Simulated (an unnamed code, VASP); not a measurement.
Two plane-wave programs on RbBr

File POSCAR:

```
RbBr
1.0
    4.1242532581      0.0000000000      0.0000000000
    0.0000000000      4.1242532581      0.0000000000
    0.0000000000      0.0000000000      4.1242532581
Rb Br
1 1
Direct
    0.0000000000      0.0000000000      0.0000000000
    0.5000000000      0.5000000000      0.5000000000
```

The input INCAR.step1:

```
SYSTEM = RbBr
ALGO = Normal
EDIFF = 1E-5
ENCUT = 520
GGA = PE
ISIF = 2
ISMEAR = 0
LASPH = .TRUE.
LCHARG = .FALSE.
LREAL = .FALSE.
LWAVE = .TRUE.
NBANDS = 15
NELM = 60
PREC = Accurate
SIGMA = 0.01
```

Contents of INCAR.step2:

```
SYSTEM = RbBr
AEXX = 0.05
ALGO = Normal
EDIFF = 1E-6
ENCUT = 520
GGA = PE
HFSCREEN = 0.2078
ISIF = 2
ISMEAR = 0
ISTART = 1
LASPH = .TRUE.
LCHARG = .FALSE.
LHFCALC = .TRUE.
LREAL = .FALSE.
LWAVE = .FALSE.
NBANDS = 15
NELM = 60
PREC = Accurate
PRECFOCK = Normal
SIGMA = 0.01
```

KPOINTS

```
k-points
0
G
  4 4 4
  0 0 0
```

Input for the unnamed code:

```yaml
crystal:
  lattice:
    - [4.1242532581, 0.0, 0.0]
    - [0.0, 4.1242532581, 0.0]
    - [0.0, 0.0, 4.1242532581]
  atoms:
    - { symbol: Rb, position: [0.0, 0.0, 0.0] }
    - { symbol: Br, position: [0.5, 0.5, 0.5] }
kpoints:
  mp_grid: { grid: [4, 4, 4] }
hamiltonian:
  xc:
    exchange: pbe
    correlation: pbe
    exx: { coeff: 0.05, omega: 0.2078 }
scf:
  occupations: { method: fixed }
  n_extra_bands: 4
output:
  forces: true
  stress: true
  eigenvalues: true
```

Alike in both runs: task single point; functional PBE-based screened hybrid with a share of 0.05 of exact exchange and HFSCREEN = 0.2078; k mesh 4 × 4 × 4; no spin polarisation.

|  | VASP | unnamed code |
| --- | --- | --- |
| version | VASP 6.6.1 | unnamed code |
| potentials or method | VASP PAW PBE potentials, release 64 (Rb_sv, Br) | plane waves |
| plane-wave cutoff (eV) | 520 | 420 |
| occupations | gaussian, width 0.01 eV | fixed |
| valence electrons in the cell | 16 | 16 |

|  | VASP | unnamed code | unnamed code less VASP |
| --- | --- | --- | --- |
| gap on the k mesh at the Fermi level (eV) | 4.32 | 4.32 | 0.000 |
| pressure (GPa) | 0.8 | 0.8 | -0.04 |

VASP's potentials were made for PBE, not for PBE-based screened hybrid. The unnamed code's warnings: stress exchange threshold loose, stress scf threshold loose.

Time and hardware:

|  | unnamed code | VASP |
| --- | --- | --- |
| wall time | 8.2 s | not given |
| run on | 4 threads | 1 core |
| processor | Arm Neoverse N1 | Intel Xeon 6975P-C (Granite Rapids) |
| launch command | `dft run input.yaml --threads 4 --pin off --max-ram 4608MiB --backend cpu --events-out ev --progress --plain --runs-dir out` | `mpirun -np 1 vasp_std > vasp.out` |

Each run was timed once on a shared host, so it is rough. A time includes anything else that the run computed. The unnamed code was a development build.
